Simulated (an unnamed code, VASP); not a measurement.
**Two plane-wave programs on Te**

```
Te
1.0
    -5.82358    5.42609    1.61195
     5.42609   -5.82358    1.61195
     4.20795    4.20795   -2.33994
Te
2
Direct
  0.08711 0.91289 0.00000
  0.66289 0.33711 0.50000
```

Alike in both runs: task single point; functional BLYP; k mesh 13 × 13 × 7; occupations fermi-dirac, width 0.1 eV; no spin polarisation.

|  | VASP | unnamed code |
| --- | --- | --- |
| version | VASP 6.6.1 | unnamed code |
| potentials or method | VASP PAW PBE potentials, release 64 (Te) | plane waves (420 eV) with PAW, scalar-relativistic |
| plane-wave cutoff (eV) | 520 | 420 |
| valence electrons in the cell | 12 | 32 |

|  | VASP | unnamed code | unnamed code less VASP |
| --- | --- | --- | --- |
| pressure (GPa) | 0.1 | 0.1 | -0.06 |
| traceless stress, the component that is largest in VASP (GPa) | 0.21 | 0.21 | +0.004 |

VASP's potentials were made for PBE, not for BLYP. VASP's potentials hold 12 valence electrons a cell and the unnamed code's 32, so a difference there can come from the potentials and not from the codes.

Spin-orbit coupling is off throughout.

Cost of the runs:

|  | VASP | unnamed code |
| --- | --- | --- |
| wall time | not given | 16 s |
| run on | 1 core | 2 threads |
| processor | AMD EPYC 9R45 (Zen 5) | Arm Neoverse V2 |
| launch command | `mpirun -np 1 vasp_std > vasp.out` | not recorded |

Each run was timed once on a shared host, so it is rough. A time includes anything else that the run computed. The unnamed code was a development build.
